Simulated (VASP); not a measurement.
Write the native input for VASP 6.6.1 that does the following.

- Task: single point
- Functional: PBE
- Potentials or basis: VASP PAW PBE potentials, release 64 (Al, N)
- Cutoff: 520 eV
- k mesh: 9 × 9 × 1
- Occupations: gaussian, width 0.02 eV
- Spin: no spin polarisation
- Dipole correction: yes
- Further INCAR settings: ALGO = Normal; EDIFF = 1e-06; NBANDS = 11; NELMDL = -8

The structure of AlN lies in POSCAR:

```
AlN
1.0
    3.1320000000      0.0000000000      0.0000000000
   -1.5660000000      2.7123915646      0.0000000000
    0.0000000000      0.0000000000     28.0000000000
Al N
1 1
Direct
    0.3333333333      0.6666666667      0.5000000000
    0.6666666667      0.3333333333      0.5000000000
```

These files were run (other wordings do the same):

INCAR

```
PREC = Accurate ; ENCUT = 520
EDIFF = 1E-6 ; ISMEAR = 0
SIGMA = 0.02 ; LREAL = False
LASPH = True ; NELM = 120
ALGO = Normal ; ISIF = 2
LWAVE = False ; LCHARG = True
LDIPOL = True ; IDIPOL = 3
DIPOL = 0.5 0.5 0.500 ; GGA = PE
LELF = True ; LVHAR = True
LVACPOTAV = True ; NBANDS = 11
GGA_COMPAT = False ; NELMDL = -8
```

KPOINTS

```
regular mesh
0
Gamma
  9 9 1
```

Potentials or basis: VASP PAW PBE potentials, release 64 (Al, N).

Run with:

```console
$ cat potpaw_PBE.64/Al/POTCAR potpaw_PBE.64/N/POTCAR > POTCAR
$ mpirun -np 1 vasp_std > vasp.out
```

Results of the run:

The band gap on the k mesh is 2.89 eV (least direct gap 3.61 eV).

Wall time 66 s on 1 thread of Intel(R) Xeon(R) Platinum 8375C CPU @ 2.90GHz (Ice Lake) (shared host), peak memory 0.34 GiB.
